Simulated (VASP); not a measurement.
Wanted: the native input for a VASP 6.6.1 run.

```yaml
Task: single point
Functional: PBE
Potentials_or_basis: VASP PAW PBE potentials, release 64 (Ge_d)
Cutoff: 520 eV
k_mesh: 4 × 4 × 6
Occupations: gaussian, width 0.1 eV
Spin: no spin polarisation
Dipole_correction: no
Further_INCAR_settings: ALGO = Normal; EDIFF = 1e-06; NBANDS = 51
```

The structure of Ge lies in POSCAR:

```
Ge
1.0
    6.6327397997      0.0000000000      0.0000000000
    0.0000000000      6.6327397997      0.0000000000
    0.0000000000      0.0000000000      2.8217852937
Ge
6
Direct
    0.1357919947      0.3642080053      0.2500000000
    0.8642080053      0.6357919947      0.2500000000
    0.3642080053      0.8642080053      0.7500000000
    0.6357919947      0.1357919947      0.7500000000
    0.5000000000      0.5000000000      0.0000000000
    0.0000000000      0.0000000000      0.5000000000
```

The cell was generated, and may not be a known phase.

These files were run (other wordings do the same):

INCAR

```
SYSTEM = Ge
PREC = Accurate
ENCUT = 520
EDIFF = 1E-6
ISMEAR = 0
SIGMA = 0.1
LREAL = .False.
LASPH = .True.
NELM = 80
ALGO = Normal
ISIF = 2
LWAVE = .False.
LCHARG = .True.
GGA = PE
LELF = .True.
LVHAR = .True.
NBANDS = 51
```

KPOINTS

```
regular mesh
0
Gamma
  4 4 6
  0 0 0
```

Potentials or basis: VASP PAW PBE potentials, release 64 (Ge_d).

Run with:

```sh
$ cat potpaw_PBE.64/Ge_d/POTCAR > POTCAR
$ mpirun -np 1 vasp_std > vasp.out
```

It gave:

```
Pressure               : -0.2 GPa
Largest force          : 0.005 eV/Å
Band gap on the k mesh : zero (bands 42 and 43 overlap by 2.43 eV)
```

Caveat: the k points lie up to 0.37 Å⁻¹ apart, too coarse for converged energies and pressures of a metal.

Run time: 3.6 min on 1 thread of Intel Xeon 8259CL (shared host), peak memory 0.28 GiB.
